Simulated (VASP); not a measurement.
# AlNi (Pmmm) in VASP: single point with PBE

Aim: the single point of AlNi with PBE.

All numbers are computed with VASP 6.6.1; they aren't measurements. Logs are shortened: lines on timing, memory, paths and dates and some standing lists are left out, and cuts for length are marked.

**1. The cell of the first run**

It takes space group Pmmm (No. 47, orthorhombic). Conventional cell: a = 2.783 Å, b = 2.889 Å, c = 2.900 Å, α = 90.00°, β = 90.00°, γ = 90.00°. Al (site symmetry mmm) has 8 Ni at 2.47 Å and 6 Al at 2.78 to 2.90 Å within 3.3 Å. Ni (site symmetry mmm) has 8 Al at 2.47 Å and 6 Ni at 2.78 to 2.90 Å within 3.3 Å.

**2. Single point, PBE (normal strain along x -0.0367, normal strain along y +0.0000)**

Input file INCAR:

```
PREC = Accurate
ENCUT = 520
EDIFF = 1E-6
ISMEAR = 0
SIGMA = 0.15
LREAL = False
LASPH = True
NELM = 100
ALGO = Fast
ISIF = 2
LWAVE = False
LCHARG = False
GGA = PE
NBANDS = 14
```

Input file KPOINTS:

```
Automatic mesh
0
Gamma
  16 16 16
```

Input file POSCAR:

```
AlNi
1.0
    1.9676675471     -1.9676349857      0.0000000000
    2.0426309064      2.0425995855      0.0000000000
    0.0000000000      0.0000000000      2.9004437058
Al Ni
1 1
Direct
    0.0000000000      0.0000000000      0.0000000000
    0.5000000000      0.5000000000      0.5000000000
```

Potentials or basis: VASP PAW PBE potentials, release 64 (Al, Ni).

Run with:

```
$ cat potpaw_PBE.64/Al/POTCAR potpaw_PBE.64/Ni/POTCAR > POTCAR
$ mpirun -np 1 vasp_std > vasp.out
```

OUTCAR:

```text
PREC = Accurate
   ENCUT = 520
   EDIFF = 1E-6
   ISMEAR = 0
   LREAL = False
   LASPH = True
   NELM = 100
   ISIF = 2
   GGA = PE

 ion  position               nearest neighbor table
   1  0.000  0.000  0.000-   2 2.47   2 2.47   2 2.47   2 2.47   2 2.47   2 2.47   2 2.47   2 2.47

   2  0.500  0.500  0.500-   1 2.47   1 2.47   1 2.47   1 2.47   1 2.47   1 2.47   1 2.47   1 2.47

  LATTYP: Found a simple monoclinic cell.
 ALAT       =     2.7826791071
 B/A-ratio  =     1.0423205818
 C/A-ratio  =     1.0380982041
 COS(beta)  =    -0.0000159410

  Lattice vectors:

 A1 = (   1.9676675471,  -1.9676349857,   0.0000000000)
 A2 = (   0.0000000000,   0.0000000000,   2.9004437058)
 A3 = (  -2.0426309064,  -2.0425995855,   0.0000000000)

Analysis of symmetry for initial positions (statically):
=====================================================================
 Subroutine PRICEL returns:
 Original cell was already a primitive cell.

 Routine SETGRP: Setting up the symmetry group for a
 simple monoclinic supercell.

 Subroutine GETGRP returns: Found  4 space group operations
 (whereof  4 operations were pure point group operations)
 out of a pool of  4 trial point group operations.

The static configuration has the point symmetry C_2h.

Analysis of symmetry for dynamics (positions and initial velocities):
=====================================================================
 Subroutine PRICEL returns:
 Original cell was already a primitive cell.

 Routine SETGRP: Setting up the symmetry group for a
 simple monoclinic supercell.

 Subroutine GETGRP returns: Found  4 space group operations
 (whereof  4 operations were pure point group operations)
 out of a pool of  4 trial point group operations.

The dynamic configuration has the point symmetry C_2h.

 Subroutine INISYM returns: Found  4 space group operations
 (whereof  4 operations are pure point group operations),
 and found     1 'primitive' translations

----------------------------------------------------------------------------------------

                                     Primitive cell

  volume of cell :      23.3147

  direct lattice vectors                    reciprocal lattice vectors
     1.967667547 -1.967634986  0.000000000     0.254108121 -0.254112018  0.000000000
     2.042630906  2.042599586  0.000000000     0.244782205  0.244786255  0.000000000
     0.000000000  0.000000000  2.900443706     0.000000000  0.000000000  0.344774835

  length of vectors
     2.782679107  2.888694184  2.900443706     0.359365907  0.346177178  0.344774835

  position of ions in fractional coordinates (direct lattice)
     0.000000000  0.000000000  0.000000000
     0.500000000  0.500000000  0.500000000

  ion indices of the primitive-cell ions
   primitive index   ion index
                 1           1
                 2           2

----------------------------------------------------------------------------------------

 KPOINTS: Automatic mesh

Automatic generation of k-mesh.
 Grid dimensions read from file:
 generate k-points for:   16   16   16

 Generating k-lattice:

  Cartesian coordinates                     Fractional coordinates (reciprocal lattice)
     0.015881758 -0.015882001  0.000000000     0.062500000  0.000000000  0.000000000
     0.015298888  0.015299141  0.000000000     0.000000000  0.062500000  0.000000000
     0.000000000  0.000000000  0.021548427     0.000000000  0.000000000  0.062500000

  Length of vectors
     0.022460369  0.021636074  0.021548427

  Shift w.r.t. Gamma in fractional coordinates (k-lattice)
     0.000000000  0.000000000  0.000000000

 Subroutine IBZKPT returns following result:
 ===========================================

 Found   1170 irreducible k-points:

 Following reciprocal coordinates:
            Coordinates               Weight
  0.000000  0.000000  0.000000      1.000000
  0.062500 -0.000000  0.000000      2.000000
  0.125000 -0.000000  0.000000      2.000000
  0.187500 -0.000000  0.000000      2.000000
  0.250000 -0.000000  0.000000      2.000000
  0.312500 -0.000000  0.000000      2.000000
[... 16 lines left out ...]
 -0.187500  0.062500  0.000000      2.000000
 -0.125000  0.062500  0.000000      2.000000
 [... further k-points ...]
   k-points           NKPTS =   1170   k-points in BZ     NKDIM =   1170   number of bands    NBANDS=     14
   number of dos      NEDOS =    301   number of ions     NIONS =      2
   total plane-waves  NPLWV =  13824
   dimension x,y,z NGX =    24 NGY =   24 NGZ =   24
   dimension x,y,z NGXF=    48 NGYF=   48 NGZF=   48
   ions per type =               1   1
   NGX,Y,Z   is equivalent  to a cutoff of  14.34, 13.81, 13.76 a.u.
   NGXF,Y,Z  is equivalent  to a cutoff of  28.68, 27.62, 27.51 a.u.
 SYSTEM =  unknown system
   PREC   = accura    normal or accurate (medium, high low for compatibility)
   ISTART =      0    job   : 0-new  1-cont  2-samecut
   ICHARG =      2    charge: 1-file 2-atom 10-const
   ISPIN  =      1    spin polarized calculation?
   LNONCOLLINEAR =      F non collinear calculations
   LSORBIT =      F    spin-orbit coupling
   LASPH  =      T    aspherical Exc in radial PAW
   ENCUT  =  520.0 eV  38.22 Ry    6.18 a.u.   5.17  5.37  5.39*2*pi/ulx,y,z
   NELM   =    100;   NELMIN=  2; NELMDL= -5     # of ELM steps
   EDIFF  = 0.1E-05   stopping-criterion for ELM
   LREAL  =      F    real-space projection
   EDIFFG = 0.1E-04   stopping-criterion for IOM
   NSW    =      0    number of steps for IOM
   IBRION =     -1    ionic relax: 0-MD 1-quasi-New 2-CG
   NFREE  =      0    steps in history (QN), initial steepest desc. (CG)
   ISIF   =      2    stress and relaxation
   ISYM   =      2    0-nonsym 1-usesym 2-fastsym
   POTIM  = 0.5000    time-step for ionic-motion
   TEBEG  =    0.0;   TEEND  =   0.0 temperature during run
   PSTRESS=    0.0 pullay stress
   NELECT =      13.0000    total number of electrons
   NUPDOWN=      -1.0000    fix difference up-down
   EMIN   =  10.00;   EMAX   =-10.00  energy-range for DOS
   EFERMI =   0.00;   METHOD = LEGACY
   ISMEAR =     0;   SIGMA  =   0.15  broadening in eV -4-tet -1-fermi 0-gaus
   EFERMI_NEDOS =   21; number of points for ismear=-14 and -15
   IALGO  =     68    algorithm
   IMIX   =      4    mixing-type and parameters
     AMIX     =   0.40;   BMIX     =  1.00
     AMIX_MAG =   1.60;   BMIX_MAG =  1.00
  volume/ion in A,a.u.               =      11.66        78.67
  Fermi-wavevector in a.u.,A,eV,Ry     =   1.347451  2.546313 24.703058  1.815624
  Thomas-Fermi vector in A             =   2.475200
   LORBIT       =      0    0 simple, 1 ext, 2 COOP (PROOUT), +10 PAW based schemes
   GGA     = PE    functional components
   LHFCALC =     F    Hartree Fock is set to
   AEXX    =    0.0000 exact exchange contribution
   IVDW    =     0    specifies the selected vdW correction
   LEPSILON=     F    determine dielectric tensor
   LRPA    =     F    only Hartree local field effects (RPA)
 non-spin polarized calculation
 RMM-DIIS sequential band-by-band and
 Gauss-broadening in eV      SIGMA  =   0.15
  energy-cutoff  :      520.00
  volume of cell :       23.31
 maximum number of plane-waves:       645
 NGX is ok and might be reduce to    24

 number of electron      13.0000007 magnetization

 Free energy of the ion-electron system (eV)
  ---------------------------------------------------
  ext. energy  EPLUGINS =         0.00000000
  ---------------------------------------------------
  free energy    TOTEN  =       -10.51830397 eV

  energy without entropy =      -10.50861775  energy(sigma->0) =      -10.51346086

 E-fermi :  10.3667     XC(G=0): -12.1704

 val. band max:       10.3576291462   @ k =   0.3750   0.5000   0.3750
 cond. band min:      10.3738268796   @ k =  -0.3750   0.0625   0.2500
 fundamental gap:      0.0161977334
 Fermi energy:        10.3667399290

 k-point     1 :       0.0000    0.0000    0.0000
  band No.  band energies     occupation
      1      -0.9610      2.00000
      2       6.9958      2.00000
      3       7.0272      2.00000
      4       8.6961      2.00000
      5       8.8073      2.00000
      6       8.8179      2.00000
      7      15.4274      0.00000
      8      15.5711      0.00000
      9      16.9592      0.00000
     10      18.4050      0.00000
     11      18.6613      0.00000
     12      24.6442      0.00000
     13      30.9783      0.00000
     14      31.8929      0.00000

 k-point     2 :       0.0625   -0.0000    0.0000
  band No.  band energies     occupation
      1      -0.8838      2.00000
      2       7.0157      2.00000
      3       7.0307      2.00000
      4       8.7005      2.00000
      5       8.7680      2.00000
      6       8.7794      2.00000
      7      15.5319      0.00000
      8      15.6748      0.00000
      9      15.9598      0.00000
     10      18.4136      0.00000
     11      19.4874      0.00000
     12      25.0021      0.00000
     13      30.9168      0.00000
     14      31.0048      0.00000

 k-point     3 :       0.1250   -0.0000    0.0000
  band No.  band energies     occupation
      1      -0.6533      2.00000
      2       7.0270      2.00000
      3       7.0737      2.00000
      4       8.6602      2.00000
      5       8.6737      2.00000
      6       8.7129      2.00000
      7      14.4170      0.00000
      8      15.8361      0.00000
      9      15.9767      0.00000
     10      18.4360      0.00000
     11      20.5269      0.00000
     12      26.0696      0.00000
     13      29.3131      0.00000
     14      29.4239      0.00000

 k-point     4 :       0.1875   -0.0000    0.0000
  band No.  band energies     occupation
      1      -0.2722      2.00000
      2       6.9718      2.00000
      3       7.1615      2.00000
      4       8.5085      2.00000
      5       8.5247      2.00000
      6       8.7316      2.00000
      7      12.9246      0.00000
      8      16.3167      0.00000
      9      16.4546      0.00000
     10      18.4723      0.00000
     11      21.3300      0.00000
     12      27.6798      0.00000
     13      27.7245      0.00000
     14      27.7950      0.00000

 k-point     5 :       0.2500   -0.0000    0.0000
  band No.  band energies     occupation
      1       0.2546      2.00000
      2       6.7769      2.00000
      3       7.2677      2.00000
      4       8.3423      2.00000
      5       8.3610      2.00000
      6       8.7537      2.00000
      7      11.6491      0.00000
      8      16.9469      0.00000
      9      17.0820      0.00000
     10      18.5205      0.00000
     11      22.0054      0.00000
[... 276 lines left out ...]
 k-point    22 :      -0.2500    0.0625    0.0000
  band No.  band energies     occupation
      1       0.3235      2.00000
      2       6.8025      2.00000
      3       7.2679      2.00000
      4       8.3257      2.00000
      5       8.3465      2.00000
      6       8.7248      2.00000
      7      11.6976      0.00000
      8      16.2070      0.00000
      9      17.0381      0.00000
     10      19.0888      0.00000
     11      22.4294      0.00000
     12      25.4170      0.00000
     13      26.1608      0.00000
     14      28.9124      0.00000

 k-point    23 :      -0.1875    0.0625    0.0000
  band No.  band energies     occupation
      1      -0.2020      2.00000
      2       6.9918      2.00000
      3       7.1607      2.00000
      4       8.4883      2.00000
      5       8.5108      2.00000
      6       8.7027      2.00000
      7      12.9723      0.00000
      8      15.6701      0.00000
      9      16.4103      0.00000
     10      18.9839      0.00000
     11      21.7207      0.00000
     12      26.9188      0.00000
     13      27.7240      0.00000
     14      27.8133      0.00000

 k-point    24 :      -0.1250    0.0625    0.0000
  band No.  band energies     occupation
      1      -0.5822      2.00000
      2       7.0407      2.00000
      3       7.0736      2.00000
      4       8.6411      2.00000
      5       8.6528      2.00000
      6       8.6917      2.00000
      7      14.4148      0.00000
      8      15.2972      0.00000
      9      15.9318      0.00000
     10      18.8987      0.00000
     11      20.8767      0.00000
     12      26.1989      0.00000
     13      28.5442      0.00000
     14      29.3477      0.00000

 [... further k-points ...]

------------------------ aborting loop because EDIFF is reached ----------------------------------------

  FORCE on cell =-STRESS in cart. coord.  units (eV):
  Direction    XX          YY          ZZ          XY          YZ          ZX
  --------------------------------------------------------------------------------------
  -------------------------------------------------------------------------------------
  Total        1.0488894      1.0494835      0.7406451     -0.2764278      0.0000000      0.0000000
  in kB       72.0793990     72.1202229     50.8969332    -18.9960455      0.0000000      0.0000000
  external PRESSURE =      65.0321850 kB  Pullay stress =       0.0000000 kB

 VOLUME and BASIS-vectors are now :
 -----------------------------------------------------------------------------
  energy-cutoff  :      520.00
  volume of cell :       23.31
      direct lattice vectors                 reciprocal lattice vectors
     1.967667547 -1.967634986  0.000000000     0.254108121 -0.254112018  0.000000000
     2.042630906  2.042599586  0.000000000     0.244782205  0.244786255  0.000000000
     0.000000000  0.000000000  2.900443706     0.000000000  0.000000000  0.344774835

 POSITION                                       TOTAL-FORCE (eV/Angst)
 -----------------------------------------------------------------------------------
      0.00000      0.00000      0.00000        -0.000000     -0.000000      0.000000
      2.00515      0.03748      1.45022         0.000000      0.000000      0.000000
 -----------------------------------------------------------------------------------
    total drift:                                0.000000     -0.000000     -0.000000

  FREE ENERGIE OF THE ION-ELECTRON SYSTEM (eV)
  ---------------------------------------------------
  free  energy   TOTEN  =       -10.5183039735 eV

  energy  without entropy=      -10.5086177461  energy(sigma->0) =      -10.51346086
```

Wall time 11 min (1 thread of Oxide Virtual Turin-like, shared host); peak memory 0.44 GiB.

What came out:

* Free energy: -10.5183 eV
* Pressure: 6.5 GPa
* Band gap on the k mesh: zero (an odd number of electrons rules out a gap without spin polarisation)

Stress tensor (GPa, compression positive):
```
 7.21 -1.90  0.00
-1.90  7.21  0.00
 0.00  0.00  5.09
```

Caveat: the cell differs from its parent crystal (normal strain along x -0.0367, normal strain along y +0.0000); the cell stands under pressure. Spin polarisation is off, so any magnetic state and its effect on volume and gap are missing.
